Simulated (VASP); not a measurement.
Here is a VASP 6.6.1 calculation.

INCAR

```
PREC = Accurate ; ENCUT = 600
EDIFF = 1E-6 ; ISMEAR = -1
SIGMA = 0.02 ; LREAL = F
LASPH = T ; NELM = 120
ALGO = Normal ; ISIF = 2
LWAVE = F ; LCHARG = T
GGA = PE ; LELF = T
LVHAR = T ; NBANDS = 35
GGA_COMPAT = F
```

File KPOINTS:

```
regular mesh
0
Gamma
  6 6 8
```

File POSCAR:

```
ZnF2
1.0
    4.8006864213      0.0000000000      0.0000000000
    0.0000000000      4.8006864213      0.0000000000
    0.0000000000      0.0000000000      3.1754779605
Zn F
2 4
Direct
    0.0000000000      0.0000000000      0.0000000000
    0.5000000000      0.5000000000      0.5000000000
    0.3043954847      0.3043954847      0.0000000000
    0.1956045153      0.8043954847      0.5000000000
    0.8043954847      0.1956045153      0.5000000000
    0.6956045153      0.6956045153      0.0000000000
```

Potentials or basis: VASP PAW PBE potentials, release 64 (Zn, F).

Run with:

```sh
$ cat potpaw_PBE.64/Zn/POTCAR potpaw_PBE.64/F/POTCAR > POTCAR
$ mpirun -np 1 vasp_std > vasp.out
```

Q: What does it give for the band gap on the k mesh?

A: 3.46 eV.

Q: What does it give for the pressure?

A: 0.3 GPa.

Q: Estimate the largest force.

A: 0.014 eV/Å.

Forces in eV/Å, atoms in the order of the input:
```
Zn   0.000  0.000  0.000
Zn   0.000  0.000  0.000
F   -0.010 -0.010  0.000
F    0.010 -0.010  0.000
F   -0.010  0.010  0.000
F    0.010  0.010  0.000
```

Caveat: the structure was generated, so it needn't be the stable form of ZnF2. A k mesh can miss the band edges.

Time and hardware: the PBE single point behind this (6 atoms in its input) took 2.4 min (wall time) on one MPI rank of virtual AMD Turin. The host was shared with other jobs, which can slow a run.
